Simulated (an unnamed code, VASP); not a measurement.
**One calculation of TaH, two programs**

```xyz
8
Lattice="0.0005 3.4046 0.0000 -0.0021 0.0001 4.9154 4.9368 0.0005 -0.0023" Properties=species:S:1:pos:R:3 pbc="T T T"
Ta    3.6706    0.8515    2.4384
Ta    1.2647    2.5537    2.4748
Ta    3.7321    2.5540    4.8955
Ta    1.2031    0.8512    0.0177
H     3.0338    0.8518    4.2798
H     1.9014    2.5534    0.6333
H     4.3676    2.5537    1.8226
H     0.5678    0.8515    3.0907
```

Change from the starting cell: cell x1, atoms moved at random (sigma 0.1 Å) and cell strained at random (1.5 %), then relaxed without symmetry.

Alike in both runs: functional PBE; k mesh 6 × 4 × 4; occupations gaussian, width 0.2 eV; no spin polarisation.

The unnamed code relaxed the structure, and its values are those at the end. VASP's run is a single point on that final structure, the one shown.

|  | VASP | unnamed code |
| --- | --- | --- |
| version | VASP 6.6.1 | unnamed code |
| potentials or method | VASP PAW PBE potentials, release 64 (Ta_pv, H), cutoff 520 eV | scalar-relativistic, plane waves, PAW |
| valence electrons in the cell | 48 | 56 |

The unnamed code gave:

- gap on the k mesh at the Fermi level (eV): none
- pressure (GPa): 0.1
- rms of the force components (eV/Å): 0.003

Problem. What did VASP give for the same quantities?

Solution. gap on the k mesh at the Fermi level (eV): none; pressure (GPa): 0.2; rms of the force components (eV/Å): 0.008.

A gap of «none» marks a metal or a gap that the smearing closes. VASP's potentials hold 48 valence electrons a cell and the unnamed code's 56, so a difference there can come from the potentials and not from the codes.

Spin-orbit coupling is off throughout.

How long it took:

- unnamed code: 70 s of wall time on 1 thread of an AMD EPYC 7R43 (Zen 3), started by `dft run input.yaml --threads 1 --pin off --max-ram 2560MiB --backend cpu --events-out ev --progress --plain --runs-dir out`.

Each time is that of a single run on a shared host, so it is rough. The unnamed code's time covers its whole relaxation, of 6 steps. The unnamed code was a development build. These times show the scale of the cost.
